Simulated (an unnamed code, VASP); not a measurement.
**One calculation of Li2O, two programs**

INCAR

```
PREC = Accurate
ENCUT = 750
EDIFF = 1E-6
ISMEAR = 0
SIGMA = 0.05
LREAL = F
LASPH = T
NELM = 120
ALGO = Normal
ISIF = 2
LWAVE = F
LCHARG = F
GGA = PE
NBANDS = 13
GGA_COMPAT = F
```

Contents of KPOINTS:

```
Automatic mesh
0
Gamma
  8 8 8
```

Contents of POSCAR:

```
Li2O
1.0
    0.0000000000      2.3321086212      2.3321086212
    2.3321086212      0.0000000000      2.3321086212
    2.3321086212      2.3321086212      0.0000000000
Li O
2 1
Direct
    0.2500000000      0.2500000000      0.2500000000
    0.7500000000      0.7500000000      0.7500000000
    0.0000000000      0.0000000000      0.0000000000
```

Input for the unnamed code:

```yaml
crystal:
  lattice:
    - [0.0, 2.3321086212, 2.3321086212]
    - [2.3321086212, 0.0, 2.3321086212]
    - [2.3321086212, 2.3321086212, 0.0]
  atoms:
    - { symbol: Li, position: [0.25, 0.25, 0.25] }
    - { symbol: Li, position: [0.75, 0.75, 0.75] }
    - { symbol: O, position: [0.0, 0.0, 0.0] }
basis:
  ecutwfc: 520.0
kpoints:
  mp_grid: { grid: [8, 8, 8] }
hamiltonian:
  xc: pbe
scf:
  occupations: { method: gaussian, width: 0.05 }
output:
  forces: true
  stress: true
  eigenvalues: true
```

Change from the starting cell: mode 4 frozen in at +0.000 Å, equal normal strain along x, y and z +0.0083.

Alike in both runs: task single point; functional PBE; k mesh 8 × 8 × 8; occupations gaussian, width 0.05 eV; no spin polarisation.

|  | VASP | unnamed code |
| --- | --- | --- |
| version | VASP 6.6.1 | unnamed code |
| potentials or method | VASP PAW PBE potentials, release 64 (Li_sv, O), cutoff 750 eV | scalar-relativistic, plane waves, PAW |
| valence electrons in the cell | 12 | 12 |

```tsv
	VASP	unnamed code	unnamed code less VASP
gap on the k mesh at the Fermi level (eV)	4.92	4.93	+0.011
least direct gap on the mesh (eV)	5.06	5.06	0.000
pressure (GPa)	-2.2	-1.9	+0.35
```

How long it took:

|  | unnamed code | VASP |
| --- | --- | --- |
| wall time | 0.77 s | not given |
| run on | 1 thread | 1 core |
| processor | Arm Neoverse V2 | Intel Xeon 6975P-C (Granite Rapids) |
| launch command | `dft run input.yaml --threads 1 --pin off --max-ram 2048MiB --backend cpu --events-out ev --progress --plain --runs-dir out` | `mpirun -np 1 vasp_std > vasp.out` |

Each time is that of a single run on a shared host, so it is rough. A run may also have computed things that aren't shown. The unnamed code was a development build. These times show the scale of the cost.
